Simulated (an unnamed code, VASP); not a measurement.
## YN in VASP and in the unnamed code

```xyz
2
Lattice="0.0000 2.6480 2.6480 2.6480 0.0000 2.6480 2.6480 2.6480 0.0000" Properties=species:S:1:pos:R:3 pbc="T T T"
Y     0.0000    0.0000    0.0000
N     1.3240    1.3240    1.3240
```

Alike in both runs: functional PBEsol; k mesh 8 × 8 × 8; occupations fermi-dirac, width 0.02 eV; no spin polarisation.

```csv
,VASP,unnamed code
version,VASP 6.6.1,unnamed code
potentials or method,"VASP PAW PBE potentials, release 64 (Y_sv, N)",unnamed-code PAW
plane-wave cutoff (eV),600,420
valence electrons in the cell,16,16
task,single point,band structure
```

The unnamed code gave:

| Item | Value |
| --- | --- |
| gap on the k mesh at the Fermi level (eV) | 1.93 |
| least direct gap on the mesh (eV) | 2.12 |
| pressure (GPa) | -4.4 |

Estimate VASP's values.

gap on the k mesh at the Fermi level (eV): 1.92; least direct gap on the mesh (eV): 2.12; pressure (GPa): -4.6.

VASP's potentials were made for PBE, not for PBEsol.

Time and hardware:

|  | VASP | unnamed code |
| --- | --- | --- |
| wall time | not given | 1.2 s |
| run on | 1 core | 2 threads |
| processor | Intel Xeon Platinum 8488C (Sapphire Rapids) | AMD EPYC 7R13 (Zen 3) |
| launch command | `mpirun -np 1 vasp_std > vasp.out` | `dft run input.yaml --threads 2 --pin off --max-ram 29491MiB --backend cpu --events-out ev --progress --plain --runs-dir out` |

Each time is that of a single run on a shared host, so it is rough. A run may also have computed things that aren't shown. The unnamed code was a development build. These times show the scale of the cost.
